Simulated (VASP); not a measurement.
A run of VASP 6.6.1:

The input POSCAR:

```
ZnCo3
1.0
    4.0229140000      0.0000000000      0.0000000000
    2.0114570000      3.4839457212      0.0000000000
    2.0114570000      1.1613152404      3.2846955264
Zn Co
1 3
Direct
    0.0007900000      0.0036600000      0.9901000000
    0.2483400000      0.2566400000      0.2515900000
    0.7570400000      0.7502100000      0.7457500000
    0.5105100000      0.5057300000      0.5010300000
```

Contents of INCAR.step1:

```
SYSTEM = ZnCo3
ALGO = Normal ; EDIFF = 1E-4
ENCUT = 520 ; GGA = PE
ISMEAR = -1 ; ISPIN = 2
LASPH = .True. ; LCHARG = .False.
LMAXMIX = 4 ; LREAL = .False.
LWAVE = .True. ; MAGMOM = 0 2.5 2.5 2.5
NBANDS = 32 ; NELM = 150
PREC = Accurate ; SIGMA = 0.05
```

INCAR.step2

```
SYSTEM = ZnCo3
ALGO = Normal ; EDIFF = 1E-7
ENCUT = 520 ; ISIF = 2
ISMEAR = -1 ; ISPIN = 2
ISTART = 1 ; LASPH = .True.
LCHARG = .False. ; LMAXMIX = 4
LMIXTAU = .True. ; LORBIT = 11
LREAL = .False. ; LWAVE = .False.
MAGMOM = 0 2.5 2.5 2.5 ; METAGGA = R2SCAN
NBANDS = 32 ; NELM = 150
PREC = Accurate ; SIGMA = 0.05
```

The input KPOINTS:

```
k-points
0
Gamma
  4 4 4
  0 0 0
```

Potentials or basis: VASP PAW PBE potentials, release 64 (Zn, Co).

Launch:

```console
$ cat potpaw_PBE.64/Zn/POTCAR potpaw_PBE.64/Co/POTCAR > POTCAR
$ cp INCAR.step1 INCAR
$ mpirun -np 1 vasp_std > vasp.out
$ cp INCAR.step2 INCAR
$ mpirun -np 1 vasp_std > vasp.out
```

Hardware: 1 thread of Intel Xeon 8259CL, on a shared host.

Problem. How long does it take, and how much memory?

Solution. Run time: 16 min on 1 thread of Intel Xeon 8259CL (shared host), peak memory 0.25 GiB. Counts: k points 36.
